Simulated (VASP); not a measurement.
# Si6H4C in VASP: single point with r2SCAN

Aim: the single point of Si6H4C with r2SCAN.

All numbers are computed with VASP 6.6.1; they aren't measurements. Logs are shortened: lines on timing, memory, paths and dates and some standing lists are left out, and cuts for length are marked.

### Step 1. The cell of the first run

The cell holds a slab with vacuum, 22 atoms: a = 7.681 Å, b = 3.840 Å, c = 22.809 Å, α = 90.00°, β = 90.00°, γ = 90.00°.

### Step 2. Single point, r2SCAN

The input, POSCAR:

```
Si6H4C
1.0
    7.6805938572      0.0000000000      0.0000000000
    0.0000000000      3.8402969286      0.0000000000
    0.0000000000      0.0000000000     22.8087500000
Si H C
12 8 2
Direct
    0.0966154886      0.0020579742      0.6578488401
    0.4033845114     -0.0020579742      0.6578488401
    0.0084756826      0.5006198481      0.6074539475
    0.4915243174      0.4993801519      0.6074539475
    0.2500000000      0.5000000000      0.5430952640
    0.7500000000      0.5000000000      0.5512828289
    0.2500000000      0.0000000000      0.4847870354
    0.7500000000      0.0000000000      0.4901898525
   -0.0031373625     -0.0001656182      0.4278170193
    0.5031373625      0.0001656182      0.4278170193
    0.0000000000      0.5000000000      0.3691565737
    0.5000000000      0.5000000000      0.3691565737
   -0.1510299882      0.5000000000      0.3288211761
    0.1510299882      0.5000000000      0.3288211761
    0.3489700118      0.5000000000      0.3288211761
    0.6510299882      0.5000000000      0.3288211761
    0.1250914496      0.3067728929      0.7535855314
    0.0768380603     -0.1277965923      0.7707920676
    0.4231619397      0.1277965923      0.7707920676
    0.3749085504     -0.3067728929      0.7535855314
    0.1504074406      0.0376647177      0.7408062792
    0.3495925594     -0.0376647177      0.7408062792
```

The input, INCAR.step1:

```
PREC     = Accurate       # precision mode
ENCUT    = 520            # plane-wave cutoff, eV
ISMEAR   = 0              # smearing method
SIGMA    = 0.05           # smearing width, eV
LREAL    = Auto         
LASPH    = True           # aspherical terms in the spheres
NELM     = 100            # most SCF steps
LDIPOL   = True         
IDIPOL   = 3            
DIPOL    = 0.5 0.5 0.547
NBANDS   = 49             # bands
GGA      = PE             # functional
ALGO     = Normal         # electronic algorithm
EDIFF    = 1E-4           # SCF threshold, eV
LWAVE    = True           # write WAVECAR
LCHARG   = False          # write CHGCAR
```

The input, INCAR.step2:

```
PREC     = Accurate       # precision mode
ENCUT    = 520            # plane-wave cutoff, eV
EDIFF    = 1E-6           # SCF threshold, eV
ISMEAR   = 0              # smearing method
SIGMA    = 0.05           # smearing width, eV
LREAL    = Auto         
LASPH    = True           # aspherical terms in the spheres
NELM     = 100            # most SCF steps
ALGO     = Normal         # electronic algorithm
ISIF     = 2              # what is computed and relaxed
LWAVE    = False          # write WAVECAR
LCHARG   = False          # write CHGCAR
LDIPOL   = True         
IDIPOL   = 3            
DIPOL    = 0.5 0.5 0.547
METAGGA  = R2SCAN         # meta-GGA
LMIXTAU  = True         
NBANDS   = 49             # bands
ISTART   = 1
```

The input, KPOINTS:

```
regular mesh
0
Gamma
  3 6 1
```

Potentials or basis: VASP PAW PBE potentials, release 64 (Si, H, C).

Started as:

```
$ cat potpaw_PBE.64/Si/POTCAR potpaw_PBE.64/H/POTCAR potpaw_PBE.64/C/POTCAR > POTCAR
$ cp INCAR.step1 INCAR
$ mpirun -np 1 vasp_std > vasp.out
$ cp INCAR.step2 INCAR
$ mpirun -np 1 vasp_std > vasp.out
```

OUTCAR:

```text
PREC = Accurate
   ENCUT = 520
   EDIFF = 1E-6
   ISMEAR = 0
   LREAL = Auto
   LASPH = True
   NELM = 100
   ISIF = 2
   METAGGA = R2SCAN
   ISTART = 1

 ion  position               nearest neighbor table
   1  0.097  0.002  0.658-  21 1.94   3 2.33   3 2.34   2 2.36
   2  0.403  0.998  0.658-  22 1.94   4 2.33   4 2.34   1 2.36
   3  0.008  0.501  0.607-   1 2.33   1 2.34   6 2.36   5 2.37
   4  0.492  0.499  0.607-   2 2.33   2 2.34   6 2.36   5 2.37
   5  0.250  0.500  0.543-   7 2.34   7 2.34   3 2.37   4 2.37
   6  0.750  0.500  0.551-   3 2.36   4 2.36   8 2.37   8 2.37
   7  0.250  0.000  0.485-   5 2.34   5 2.34  10 2.34   9 2.34
   8  0.750  0.000  0.490-   9 2.37  10 2.37   6 2.37   6 2.37
   9  0.997  1.000  0.428-   7 2.34  11 2.34  11 2.34   8 2.37
  10  0.503  0.000  0.428-   7 2.34  12 2.34  12 2.34   8 2.37
  11  0.000  0.500  0.369-  13 1.48  14 1.48   9 2.34   9 2.34
  12  0.500  0.500  0.369-  15 1.48  16 1.48  10 2.34  10 2.34
  13  0.849  0.500  0.329-  11 1.48
  14  0.151  0.500  0.329-  11 1.48
  15  0.349  0.500  0.329-  12 1.48
  16  0.651  0.500  0.329-  12 1.48
  17  0.125  0.307  0.754-  21 1.09
  18  0.077  0.872  0.771-  21 1.09
  19  0.423  0.128  0.771-  22 1.09
  20  0.375  0.693  0.754-  22 1.09
  21  0.150  0.038  0.741-  17 1.09  18 1.09  22 1.56   1 1.94
  22  0.350  0.962  0.741-  20 1.09  19 1.09  21 1.56   2 1.94

  LATTYP: Found a simple orthorhombic cell.
 ALAT       =     3.8402969286
 B/A-ratio  =     2.0000000000
 C/A-ratio  =     5.9393193870

  Lattice vectors:

 A1 = (   0.0000000000,  -3.8402969286,   0.0000000000)
 A2 = (   7.6805938572,   0.0000000000,   0.0000000000)
 A3 = (   0.0000000000,   0.0000000000,  22.8087500000)

Analysis of symmetry for initial positions (statically):
=====================================================================
 Subroutine PRICEL returns:
 Original cell was already a primitive cell.

 Routine SETGRP: Setting up the symmetry group for a
 simple orthorhombic supercell.

 Subroutine GETGRP returns: Found  2 space group operations
 (whereof  1 operations were pure point group operations)
 out of a pool of  8 trial point group operations.

The static configuration has the point symmetry C_1 .
 The point group associated with its full space group is C_2 .

Analysis of symmetry for dynamics (positions and initial velocities):
=====================================================================
 Subroutine PRICEL returns:
 Original cell was already a primitive cell.

 Routine SETGRP: Setting up the symmetry group for a
 simple orthorhombic supercell.

 Subroutine GETGRP returns: Found  2 space group operations
 (whereof  1 operations were pure point group operations)
 out of a pool of  8 trial point group operations.

The dynamic configuration has the point symmetry C_1 .
 The point group associated with its full space group is C_2 .

 Subroutine INISYM returns: Found  2 space group operations
 (whereof  1 operations are pure point group operations),
 and found     1 'primitive' translations

----------------------------------------------------------------------------------------

                                     Primitive cell

  volume of cell :     672.7614

  direct lattice vectors                    reciprocal lattice vectors
     7.680593857  0.000000000  0.000000000     0.130198266  0.000000000  0.000000000
     0.000000000  3.840296929  0.000000000     0.000000000  0.260396531  0.000000000
     0.000000000  0.000000000 22.808750000     0.000000000  0.000000000  0.043842823

  length of vectors
     7.680593857  3.840296929 22.808750000     0.130198266  0.260396531  0.043842823

  position of ions in fractional coordinates (direct lattice)
     0.096615489  0.002057974  0.657848840
     0.403384511  0.997942026  0.657848840
     0.008475683  0.500619848  0.607453947
     0.491524317  0.499380152  0.607453947
     0.250000000  0.500000000  0.543095264
     0.750000000  0.500000000  0.551282829
[... 14 lines left out ...]
     0.150407441  0.037664718  0.740806279
     0.349592559  0.962335282  0.740806279

  ion indices of the primitive-cell ions
   primitive index   ion index
                 1           1
                 2           2
                 3           3
                 4           4
                 5           5
                 6           6
[... 14 lines left out ...]
                21          21
                22          22

----------------------------------------------------------------------------------------

 KPOINTS: regular mesh

Automatic generation of k-mesh.
 Grid dimensions read from file:
 generate k-points for:    3    6    1

 Generating k-lattice:

  Cartesian coordinates                     Fractional coordinates (reciprocal lattice)
     0.043399422  0.000000000  0.000000000     0.333333333  0.000000000  0.000000000
     0.000000000  0.043399422  0.000000000     0.000000000  0.166666667  0.000000000
     0.000000000  0.000000000  0.043842823     0.000000000  0.000000000  1.000000000

  Length of vectors
     0.043399422  0.043399422  0.043842823

  Shift w.r.t. Gamma in fractional coordinates (k-lattice)
     0.000000000  0.000000000  0.000000000

 Subroutine IBZKPT returns following result:
 ===========================================

 Found     10 irreducible k-points:

 Following reciprocal coordinates:
            Coordinates               Weight
  0.000000  0.000000  0.000000      1.000000
  0.333333  0.000000  0.000000      2.000000
  0.000000  0.166667  0.000000      2.000000
  0.333333  0.166667  0.000000      2.000000
 -0.333333  0.166667  0.000000      2.000000
  0.000000  0.333333  0.000000      2.000000
  0.333333  0.333333  0.000000      2.000000
 -0.333333  0.333333  0.000000      2.000000
  0.000000  0.500000  0.000000      1.000000
  0.333333  0.500000  0.000000      2.000000
   k-points           NKPTS =     10   k-points in BZ     NKDIM =     10   number of bands    NBANDS=     49
   number of dos      NEDOS =    301   number of ions     NIONS =     22
   total plane-waves  NPLWV = 324000
   dimension x,y,z NGX =    60 NGY =   30 NGZ =  180
   dimension x,y,z NGXF=   120 NGYF=   60 NGZF=  360
   ions per type =              12   8   2
   NGX,Y,Z   is equivalent  to a cutoff of  12.99, 12.99, 13.12 a.u.
   NGXF,Y,Z  is equivalent  to a cutoff of  25.97, 25.97, 26.24 a.u.
 SYSTEM =  unknown system
   PREC   = accura    normal or accurate (medium, high low for compatibility)
   ISTART =      1    job   : 0-new  1-cont  2-samecut
   ICHARG =      0    charge: 1-file 2-atom 10-const
   ISPIN  =      1    spin polarized calculation?
   LNONCOLLINEAR =      F non collinear calculations
   LSORBIT =      F    spin-orbit coupling
   LASPH  =      T    aspherical Exc in radial PAW
   ENCUT  =  520.0 eV  38.22 Ry    6.18 a.u.  14.28  7.14 42.41*2*pi/ulx,y,z
   NELM   =    100;   NELMIN=  2; NELMDL=  0     # of ELM steps
   EDIFF  = 0.1E-05   stopping-criterion for ELM
   LREAL  =      T    real-space projection
   EDIFFG = 0.1E-04   stopping-criterion for IOM
   NSW    =      0    number of steps for IOM
   IBRION =     -1    ionic relax: 0-MD 1-quasi-New 2-CG
   NFREE  =      0    steps in history (QN), initial steepest desc. (CG)
   ISIF   =      2    stress and relaxation
   ISYM   =      2    0-nonsym 1-usesym 2-fastsym
   POTIM  = 0.5000    time-step for ionic-motion
   TEBEG  =    0.0;   TEEND  =   0.0 temperature during run
   PSTRESS=    0.0 pullay stress
   NELECT =      64.0000    total number of electrons
   NUPDOWN=      -1.0000    fix difference up-down
   EMIN   =  10.00;   EMAX   =-10.00  energy-range for DOS
   EFERMI =   0.00;   METHOD = LEGACY
   ISMEAR =     0;   SIGMA  =   0.05  broadening in eV -4-tet -1-fermi 0-gaus
   EFERMI_NEDOS =   21; number of points for ismear=-14 and -15
   IALGO  =     38    algorithm
   IMIX   =      4    mixing-type and parameters
     AMIX     =   0.40;   BMIX     =  1.00
     AMIX_MAG =   1.60;   BMIX_MAG =  1.00
  volume/ion in A,a.u.               =      30.58       206.36
  Fermi-wavevector in a.u.,A,eV,Ry     =   0.747334  1.412256  7.598954  0.558507
  Thomas-Fermi vector in A             =   1.843364
   LORBIT       =      0    0 simple, 1 ext, 2 COOP (PROOUT), +10 PAW based schemes
   METAGGA = R2SCAN    functional components
   LHFCALC =     F    Hartree Fock is set to
   AEXX    =    0.0000 exact exchange contribution
   IVDW    =     0    specifies the selected vdW correction
   LEPSILON=     F    determine dielectric tensor
   LRPA    =     F    only Hartree local field effects (RPA)
 non-spin polarized calculation
 Gauss-broadening in eV      SIGMA  =   0.05
  energy-cutoff  :      520.00
  volume of cell :      672.76
 maximum number of plane-waves:     18150
 NGX is ok and might be reduce to    60
   NGX = 29   NGY = 15   NGZ = 85

 number of electron      63.9999999 magnetization

 dipolmoment           0.000000      0.000000     -0.150804 electrons x Angstroem

 Free energy of the ion-electron system (eV)
  ---------------------------------------------------
  ext. energy  EPLUGINS =         0.00000000
  ---------------------------------------------------
  free energy    TOTEN  =      -151.11333157 eV

  energy without entropy =     -151.11333157  energy(sigma->0) =     -151.11333157

 E-fermi :  -0.6276     XC(G=0):  -4.7255

 val. band max:       -0.8519318470   @ k =   0.3333   0.0000   0.0000
 cond. band min:       0.7096568231   @ k =   0.0000   0.0000   0.0000
 fundamental gap:      1.5615886701
 Fermi energy:        -0.6276385430

 k-point     1 :       0.0000    0.0000    0.0000
  band No.  band energies     occupation
      1     -16.2537      2.00000
      2     -12.5294      2.00000
      3     -12.3305      2.00000
      4     -11.6305      2.00000
      5     -10.5746      2.00000
      6     -10.4928      2.00000
[... 36 lines left out ...]
     43       3.1498      0.00000
     44       3.3080      0.00000

 k-point     2 :       0.3333    0.0000    0.0000
  band No.  band energies     occupation
      1     -16.2531      2.00000
      2     -12.3705      2.00000
      3     -12.2792      2.00000
      4     -11.6118      2.00000
      5     -11.3101      2.00000
      6     -10.6387      2.00000
[... 368 lines left out ...]
 k-point    10 :       0.3333    0.5000    0.0000
  band No.  band energies     occupation
      1     -15.9562      2.00000
      2     -12.0377      2.00000
      3     -10.3453      2.00000
      4     -10.2442      2.00000
      5      -9.6695      2.00000
      6      -9.5706      2.00000
[... 36 lines left out ...]
     43       3.8125      0.00000
     44       4.3699      0.00000
 [bands above 44 left out]

------------------------ aborting loop because EDIFF is reached ----------------------------------------

 vacuum level on the upper side and lower side of the slab       (xc-potential included)        -0.520         0.379

  FORCE on cell =-STRESS in cart. coord.  units (eV):
  Direction    XX          YY          ZZ          XY          YZ          ZX
  --------------------------------------------------------------------------------------
  -------------------------------------------------------------------------------------
  Total        5.8314602      2.4460302     -0.8302934     -0.1427543      0.0000000      0.0000000
  in kB       13.8875876      5.8252062     -1.9773388     -0.3399685      0.0000000      0.0000000
  external PRESSURE =       5.9118183 kB  Pullay stress =       0.0000000 kB

 VOLUME and BASIS-vectors are now :
 -----------------------------------------------------------------------------
  energy-cutoff  :      520.00
  volume of cell :      672.76
      direct lattice vectors                 reciprocal lattice vectors
     7.680593857  0.000000000  0.000000000     0.130198266  0.000000000  0.000000000
     0.000000000  3.840296929  0.000000000     0.000000000  0.260396531  0.000000000
     0.000000000  0.000000000 22.808750000     0.000000000  0.000000000  0.043842823

 POSITION                                       TOTAL-FORCE (eV/Angst)
 -----------------------------------------------------------------------------------
      0.74206      0.00790     15.00471         0.002017      0.002105     -0.014511
      3.09823      3.83239     15.00471        -0.002017     -0.002105     -0.014511
      0.06510      1.92253     13.85527         0.006920      0.000591     -0.000420
      3.77520      1.91777     13.85527        -0.006920     -0.000591     -0.000420
      1.92015      1.92015     12.38732         0.000000      0.000000     -0.008515
      5.76045      1.92015     12.57407         0.000000      0.000000      0.005688
[... 14 lines left out ...]
      1.15522      0.14464     16.89687         0.001149     -0.024056     -0.062836
      2.68508      3.69565     16.89687        -0.001149      0.024056     -0.062836
 -----------------------------------------------------------------------------------
    total drift:                               -0.000000     -0.000000      0.003954

  FREE ENERGIE OF THE ION-ELECTRON SYSTEM (eV)
  ---------------------------------------------------
  free  energy   TOTEN  =      -151.1133315663 eV

  energy  without entropy=     -151.1133315663  energy(sigma->0) =     -151.11333157

 vacuum level on the upper side and lower side of the slab         3.485         4.407
```

Wall time 34 min (1 thread of AMD EPYC 9R45 (Zen 5), shared host); peak memory 0.82 GiB.

What came out:

```yaml
Free_energy: -151.1133 eV
Largest_force: 0.342 eV/Å
Band_gap_on_the_k_mesh: 1.56 eV, indirect (least direct gap 1.62 eV)
```

Forces on the atoms (eV/Å):
```
Si   0.002  0.002 -0.015
Si  -0.002 -0.002 -0.015
Si   0.007  0.001  0.000
Si  -0.007 -0.001  0.000
Si   0.000  0.000 -0.009
Si   0.000  0.000  0.006
Si   0.000  0.000  0.005
Si   0.000  0.000  0.001
Si  -0.002  0.000 -0.001
Si   0.002  0.000 -0.001
Si  -0.225 -0.006 -0.241
Si   0.225  0.006 -0.241
H    0.321 -0.001  0.097
H   -0.299 -0.001  0.166
H    0.299  0.001  0.166
H   -0.321  0.001  0.097
H   -0.013  0.062  0.017
H   -0.033 -0.036  0.039
H    0.033  0.036  0.039
H    0.013 -0.062  0.017
C    0.001 -0.024 -0.063
C   -0.001  0.024 -0.063
```

Levels at points of the mesh, in eV from the valence-band top:
```tsv
k point	band 30	band 31	band 32	band 33	band 34	band 35
(0.00, 0.00, 0.00)	-0.45	-0.32	-0.06	1.56	1.83	2.57
(0.00, 0.50, 0.00)	-1.17	-0.74	-0.73	1.70	2.49	2.65
```

Caveat: the PAW data sets were made with another functional, which shifts forces and pressure a little.
